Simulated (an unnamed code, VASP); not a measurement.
MgGa2O2: VASP beside the unnamed code

```
Mg Ga O
1.0
     7.46496    0.00000    0.00000
     0.00000    7.61888    0.00000
     0.00000    0.00000    2.89039
Mg Ga O
2 4 4
Direct
  0.50000 0.50000 0.00000
  0.00000 0.00000 0.00000
  0.38084 0.14248 0.00000
  0.61916 0.85752 0.00000
  0.88084 0.35752 0.00000
  0.11916 0.64248 0.00000
  0.54447 0.68677 0.50000
  0.45553 0.31323 0.50000
  0.04447 0.81323 0.50000
  0.95553 0.18677 0.50000
```

Change from the starting cell: species swapped into the La2InNi2 type (Pbam, No. 55).

Alike in both runs: functional PBE; k mesh 6 × 6 × 12; occupations gaussian, width 0.02 eV; no spin polarisation.

The unnamed code relaxed the structure, and its values are those at the end. VASP's run is a single point on that final structure, the one shown.

|  | VASP | unnamed code |
| --- | --- | --- |
| version | VASP 6.6.1 | unnamed code |
| potentials or method | VASP PAW PBE potentials, release 64 (Mg, Ga_d, O) | scalar-relativistic, plane waves, PAW |
| plane-wave cutoff (eV) | 520 | 420 |
| valence electrons in the cell | 80 | 96 |

```tsv
	VASP	unnamed code	unnamed code less VASP
gap on the k mesh at the Fermi level (eV)	0.36	0.37	+0.010
least direct gap on the mesh (eV)	0.48	0.49	+0.007
pressure (GPa)	0.1	0.0	-0.06
rms of the force components (eV/Å)	0.039	0.001	-0.0384
```

VASP's potentials hold 80 valence electrons a cell and the unnamed code's 96, so a difference there can come from the potentials and not from the codes.

Cost of the runs:

- unnamed code: 7.4 min of wall time on 1 thread of an Arm Neoverse V2, started by `dft run input.yaml --threads 1 --pin off --max-ram 2560MiB --backend cpu --events-out ev --progress --plain --runs-dir out`.

Each time is that of a single run on a host shared with other jobs, which can slow it. The unnamed code's time covers its whole relaxation, of 8 steps. The unnamed code was a development build.
